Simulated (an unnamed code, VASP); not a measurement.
Pt in VASP and in the unnamed code

```xyz
1
Lattice="0.0000 1.9624 1.9624 1.9624 0.0000 1.9624 1.9624 1.9624 0.0000" Properties=species:S:1:pos:R:3 pbc="T T T"
Pt    0.0000    0.0000    0.0000
```

Alike in both runs: functional r2SCAN; dispersion rVV10; k mesh 18 × 18 × 18; occupations gaussian, width 0.1 eV; no spin polarisation.

The unnamed code relaxed the structure, and its values are those at the end. VASP's run is a single point on that final structure, the one shown.

```csv
,VASP,unnamed code
version,VASP 6.6.1,unnamed code
potentials or method,"VASP PAW PBE potentials, release 64 (Pt_sv_GW)","scalar-relativistic, plane waves, PAW"
plane-wave cutoff (eV),630,500
valence electrons in the cell,18,18
```

```csv
,VASP,unnamed code,unnamed code less VASP
gap on the k mesh at the Fermi level (eV),none,none,-
pressure (GPa),0.0,0.0,-0.01
```

VASP's potentials were made for PBE, not for r2SCAN. A gap of «none» marks a metal or a gap that the smearing closes.

Spin-orbit coupling is off throughout.

Run times:

|  | VASP | unnamed code |
| --- | --- | --- |
| wall time | not given | 2.3 s |
| run on | 1 core | 6 threads |
| processor | AMD EPYC 7R43 (Zen 3) | AMD EPYC 9R45 (Zen 5) |
| launch command | `mpirun -np 1 vasp_std > vasp.out` | `dft run input.yaml --threads 6 --pin off --max-ram 17408MiB --backend cpu --events-out ev --progress --plain --runs-dir out` |

Each time is that of a single run on a host shared with other jobs, which can slow it. The unnamed code's time covers its whole relaxation, of 4 steps. The unnamed code was a development build.
